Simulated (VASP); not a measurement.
A run of VASP 6.6.1 is set up as follows.

The input POSCAR:

```
BeSnSb2
1.0
    8.6527894354      0.0000000000      0.0000000000
    0.0000000000      8.6527894354      0.0000000000
    0.0000000000      0.0000000000      6.0624185569
Be Sb Sn
4 8 4
Direct
    0.0211016345      0.0083991412     -0.0570787049
    0.0141149858      0.5494866176     -0.0190110595
    0.4936469369     -0.0056585221      0.0515988787
    0.4951800841      0.5256281843      0.0140978389
    0.0228174973      0.2402160616      0.1760792314
    0.2524934897     -0.0136559431      0.7662629949
    0.0154406855      0.7822999797      0.1843640437
    0.2538914204      0.4904717758      0.7802879256
    0.4876130445      0.2715465362      0.1833378856
    0.7484241987      0.0071596565      0.8063514510
    0.5091840074      0.7387081412      0.2293300911
    0.7595344887      0.4946530864      0.8266893737
    0.2220857233      0.2613087972      0.4989518575
    0.2601143847      0.7516711285      0.4934194121
    0.7585190936      0.2434046287      0.5087237001
    0.7463288051      0.7522414649      0.5120194145
```

INCAR.step1

```
SYSTEM = BeSnSb2
  PREC = Accurate
  ENCUT = 520
  ISMEAR = -1
  SIGMA = 0.146
  LREAL = Auto
  LASPH = .TRUE.
  NELM = 60
  NBANDS = 66
  GGA = PE
  ALGO = Normal
  EDIFF = 1E-4
  LWAVE = .TRUE.
  LCHARG = .FALSE.
```

The input INCAR.step2:

```
SYSTEM = BeSnSb2
  PREC = Accurate
  ENCUT = 520
  EDIFF = 1E-6
  ISMEAR = -1
  SIGMA = 0.146
  LREAL = Auto
  LASPH = .TRUE.
  NELM = 60
  ALGO = Normal
  ISIF = 2
  LWAVE = .FALSE.
  LCHARG = .FALSE.
  METAGGA = R2SCAN
  LMIXTAU = .TRUE.
  NBANDS = 66
  ISTART = 1
```

Contents of KPOINTS:

```
Automatic mesh
0
G
  2 2 2
  0 0 0
```

Potentials or basis: VASP PAW PBE potentials, release 64 (Be, Sb, Sn_d).

Launch:

```bash
$ cat potpaw_PBE.64/Be/POTCAR potpaw_PBE.64/Sb/POTCAR potpaw_PBE.64/Sn_d/POTCAR > POTCAR
$ cp INCAR.step1 INCAR
$ mpirun -np 1 vasp_std > vasp.out
$ cp INCAR.step2 INCAR
$ mpirun -np 1 vasp_std > vasp.out
```

Question: Estimate the band gap on the k mesh.

Answer: Zero (bands 52 and 53 overlap by 0.12 eV).

Question: Predict the largest force.

Answer: 2.446 eV/Å.

Question: What does it give for the pressure?

Answer: 1.7 GPa.

Stress tensor (GPa, compression positive):
```
0.75 0.18 0.89
0.18 2.41 1.69
0.89 1.69 1.85
```

Caveat: the k points lie up to 0.52 Å⁻¹ apart; the atoms stand as in a frame of molecular dynamics; semilocal functionals underestimate gaps, and a narrow one can read as zero; the PAW data sets were made with another functional, which shifts forces and pressure a little; spin-orbit coupling is left out, which moves the levels of the heavy elements.

Timing: the r2SCAN single point behind this (16 atoms in its input) took 37 min of wall time on one MPI rank of Intel Xeon 8259CL. The host was shared, so the time is rough.
